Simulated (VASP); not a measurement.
Set up this calculation in VASP 6.6.1, as the native input.

| Quantity | Value |
| --- | --- |
| Task | single point |
| Functional | revPBE |
| Potentials or basis | VASP PAW PBE potentials, release 64 (Pt) |
| Cutoff | 520 eV |
| k mesh | 22 × 22 × 22 |
| Occupations | fermi-dirac, width 0.05 eV |
| Spin | collinear spin |
| Starting moments | [1.0] μB |
| Dipole correction | no |
| Further INCAR settings | ALGO = Normal; EDIFF = 1e-07; NBANDS = 15 |

The structure of Pt lies in POSCAR:

```
Pt
1.0
    0.0000000000      1.9096900943      1.9096900943
    1.9096900943      0.0000000000      1.9096900943
    1.9096900943      1.9096900943      0.0000000000
Pt
1
Direct
    0.0000000000      0.0000000000      0.0000000000
```

The input as run:

INCAR

```
  PREC = Accurate
  ENCUT = 520
  EDIFF = 1E-7
  ISMEAR = -1
  SIGMA = 0.05
  LREAL = F
  LASPH = T
  NELM = 150
  ALGO = Normal
  ISIF = 2
  LWAVE = F
  LCHARG = F
  ISPIN = 2
  MAGMOM = 1
  LORBIT = 11
  LMAXMIX = 4
  GGA = RE
  NBANDS = 15
```

KPOINTS

```
regular mesh
0
Gamma
  22 22 22
```

Potentials or basis: VASP PAW PBE potentials, release 64 (Pt).

The run is started by

```sh
$ cat potpaw_PBE.64/Pt/POTCAR > POTCAR
$ mpirun -np 1 vasp_std > vasp.out
```

Results of the run:

| Quantity | Value |
| --- | --- |
| Pressure | 42.1 GPa |
| Band gap on the k mesh | zero (filled and empty bands overlap) |
| Net moment | 0.00 μB per cell |
| Valence electrons inside the program's atomic spheres | Pt 9.54 |

Caveat: the cell stands under pressure; the PAW data sets were made with another functional, which shifts forces and pressure a little; spin-orbit coupling is left out, which moves the levels of the heavy elements.

Run time: 56 s on 1 thread of Intel(R) Xeon(R) 6975P-C (Granite Rapids) (shared host), peak memory 0.21 GiB.
